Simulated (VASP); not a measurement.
Write the native input for VASP 6.6.1 that does the following.

```
Task                   : single point
Functional             : PBEsol
Potentials or basis    : VASP PAW PBE potentials, release 64 (W_sv, C)
Cutoff                 : 600 eV
k mesh                 : 10 × 10 × 10
Occupations            : fermi-dirac, width 0.1 eV
Spin                   : no spin polarisation
Dipole correction      : no
Further INCAR settings : ALGO = Normal; EDIFF = 1e-06; NBANDS = 16
```

The structure of WC lies in POSCAR:

```
WC
1.0
    0.0000000000      2.1725272298      2.1725272298
    2.1725272298      0.0000000000      2.1725272298
    2.1725272298      2.1725272298      0.0000000000
W C
1 1
Direct
    0.0000000000      0.0000000000      0.0000000000
    0.5000000000      0.5000000000      0.5000000000
```

The input as run:

INCAR

```
SYSTEM = WC
PREC     = Accurate       ! precision mode
ENCUT    = 600            ! plane-wave cutoff, eV
EDIFF    = 1E-6           ! SCF threshold, eV
ISMEAR   = -1             ! smearing method
SIGMA    = 0.1            ! smearing width, eV
LREAL    = .FALSE.        ! projectors in reciprocal space
LASPH    = .TRUE.         ! aspherical terms in the spheres
NELM     = 120            ! most SCF steps
ALGO     = Normal         ! electronic algorithm
ISIF     = 2              ! what is computed and relaxed
LWAVE    = .FALSE.        ! write WAVECAR
LCHARG   = .FALSE.        ! write CHGCAR
GGA      = PS             ! functional
NBANDS   = 16             ! bands
GGA_COMPAT= .FALSE.
```

KPOINTS

```
regular mesh
0
G
  10 10 10
  0 0 0
```

Potentials or basis: VASP PAW PBE potentials, release 64 (W_sv, C).

Launch:

```sh
$ cat potpaw_PBE.64/W_sv/POTCAR potpaw_PBE.64/C/POTCAR > POTCAR
$ mpirun -np 1 vasp_std > vasp.out
```

It gave:

```json
{"Pressure": "1.1 GPa", "Band gap on the k mesh": "zero (bands 9 and 10 overlap by 3.32 eV)"}
```

Caveat: the PAW data sets were made with another functional, which shifts forces and pressure a little; spin-orbit coupling is left out, which moves the levels of the heavy elements.

Wall time 26 s on 1 thread of Intel Xeon 8481C, with other jobs on the host, peak memory 0.17 GiB.
